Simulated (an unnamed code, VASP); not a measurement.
# NiO in VASP and in the unnamed code

```
CELL_PARAMETERS angstrom
0.00000 2.10904 2.10904
2.10904 0.00000 2.10904
2.10904 2.10904 0.00000
ATOMIC_POSITIONS crystal
Ni 0.00000 0.00000 0.00000
O 0.50000 0.50000 0.50000
```

Alike in both runs: functional PBE; k mesh 8 × 8 × 8; occupations gaussian, width 0.1 eV; collinear spin.

The unnamed code relaxed the structure, and its values are those at the end. VASP's run is a single point on that final structure, the one shown.

```csv
,VASP,unnamed code
version,VASP 6.6.1,unnamed code
potentials or method,"VASP PAW PBE potentials, release 64 (Ni, O)","scalar-relativistic, plane waves, PAW"
plane-wave cutoff (eV),600,420
valence electrons in the cell,16,24
```

|  | VASP | unnamed code | unnamed code less VASP |
| --- | --- | --- | --- |
| gap on the k mesh at the Fermi level (eV) | none | none | - |
| pressure (GPa) | -0.2 | 0.2 | +0.46 |
| net moment per atom (μB) | 0.92 | 0.93 | +0.006 |
| size of the moment on the site where the two differ most (μB) | 0.29 | 0.31 | +0.019 |

Site moments also hang on the region over which each program counts them. A gap of «none» marks a metal or a gap that the smearing closes. The functional is the same, so the differences come from potentials, cutoffs and numerics. VASP's potentials hold 16 valence electrons a cell and the unnamed code's 24, so a difference there can come from the potentials and not from the codes.

Cost of the runs:

|  | VASP | unnamed code |
| --- | --- | --- |
| wall time | not given | 10 s |
| run on | 1 core | 1 thread |
| processor | Intel Xeon 8259CL | Intel Xeon Platinum 8259CL (Skylake/Cascade Lake) |
| launch command | `mpirun -np 1 vasp_std > vasp.out` | `dft run input.yaml --threads 1 --pin off --max-ram 2048MiB --backend cpu --events-out ev --progress --plain --runs-dir out` |

Each time is that of a single run on a shared host, so it is rough. The unnamed code's time covers its whole relaxation, of 4 steps. The unnamed code was a development build.
